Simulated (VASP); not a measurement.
Wanted: the native input for a VASP 6.6.1 run.

* Task: single point
* Functional: PBE
* Potentials or basis: VASP PAW PBE potentials, release 64 (Mo_sv)
* Cutoff: 500 eV
* k mesh: 18 × 18 × 18
* Occupations: gaussian, width 0.3 eV
* Spin: no spin polarisation
* Dipole correction: no
* Further INCAR settings: ALGO = Normal; EDIFF = 1e-06; NBANDS = 13

The structure of Mo lies in POSCAR:

```
Mo
1.0
   -1.5806498508      1.5806498508      1.5806498508
    1.5806498508     -1.5806498508      1.5806498508
    1.5806498508      1.5806498508     -1.5806498508
Mo
1
Direct
    0.0000000000      0.0000000000      0.0000000000
```

One way to write it, as run:

INCAR

```
ALGO = Normal
EDIFF = 1E-6
ENCUT = 500
GGA = PE
GGA_COMPAT = F
ISIF = 2
ISMEAR = 0
LASPH = T
LCHARG = F
LREAL = F
LWAVE = F
NBANDS = 13
NELM = 120
PREC = Accurate
SIGMA = 0.3
```

KPOINTS

```
k-points
0
Gamma
  18 18 18
```

Potentials or basis: VASP PAW PBE potentials, release 64 (Mo_sv).

Command:

```console
$ cat potpaw_PBE.64/Mo_sv/POTCAR > POTCAR
$ mpirun -np 1 vasp_std > vasp.out
```

Results of the run:

```yaml
Pressure: 0.5 GPa
Band_gap_on_the_k_mesh: zero (bands 7 and 8 overlap by 5.27 eV)
```

Caveat: so wide a smearing shifts energies and pressures.

Wall time 23 s on 1 thread of Intel Xeon 8481C (shared host), peak memory 0.15 GiB.
